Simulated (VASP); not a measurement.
Write the native input for VASP 6.6.1 that does the following.

```yaml
Task: single point
Functional: PBE
Potentials_or_basis: VASP PAW PBE potentials, release 64 (In_d, Sb)
Cutoff: 500 eV
k_mesh: 6 × 6 × 6
Occupations: fermi-dirac, width 0.02 eV
Spin: no spin polarisation
Dipole_correction: no
Further_INCAR_settings: ALGO = Normal; EDIFF = 1e-06; NBANDS = 16
```

The structure of InSb lies in POSCAR:

```
InSb
1.0
   -0.1371891961      3.2735043421      3.2735043421
    3.2735043421     -0.1371891961      3.2735043421
    3.2735043421      3.2735043421     -0.1371891961
In Sb
1 1
Direct
   -0.0032587236     -0.0032587236     -0.0032587236
    0.2532587236      0.2532587236      0.2532587236
```

This cell differs from its parent crystal: epitaxial 111 strain +4.0%.

The input as run:

INCAR

```
SYSTEM = InSb
PREC = Accurate ; ENCUT = 500
EDIFF = 1E-6 ; ISMEAR = -1
SIGMA = 0.02 ; LREAL = .False.
LASPH = .True. ; NELM = 120
ALGO = Normal ; ISIF = 2
LWAVE = .False. ; LCHARG = .False.
GGA = PE ; NBANDS = 16
GGA_COMPAT = .False.
```

KPOINTS

```
regular mesh
0
Gamma
  6 6 6
  0 0 0
```

Potentials or basis: VASP PAW PBE potentials, release 64 (In_d, Sb).

Command:

```sh
$ cat potpaw_PBE.64/In_d/POTCAR potpaw_PBE.64/Sb/POTCAR > POTCAR
$ mpirun -np 1 vasp_std > vasp.out
```

It gave:

- Pressure: -0.7 GPa
- Largest force: 0.035 eV/Å
- Band gap on the k mesh: 0.05 eV (least direct gap 0.33 eV)

Caveat: the cell differs from its parent crystal (epitaxial 111 strain +4.0%); semilocal functionals underestimate gaps, and a narrow one can read as zero; spin-orbit coupling is left out, which moves the levels of the heavy elements.

It took 22 s on 1 thread of Intel(R) Xeon(R) Platinum 8375C CPU @ 2.90GHz (Ice Lake), on a shared host, peak memory 0.22 GiB.
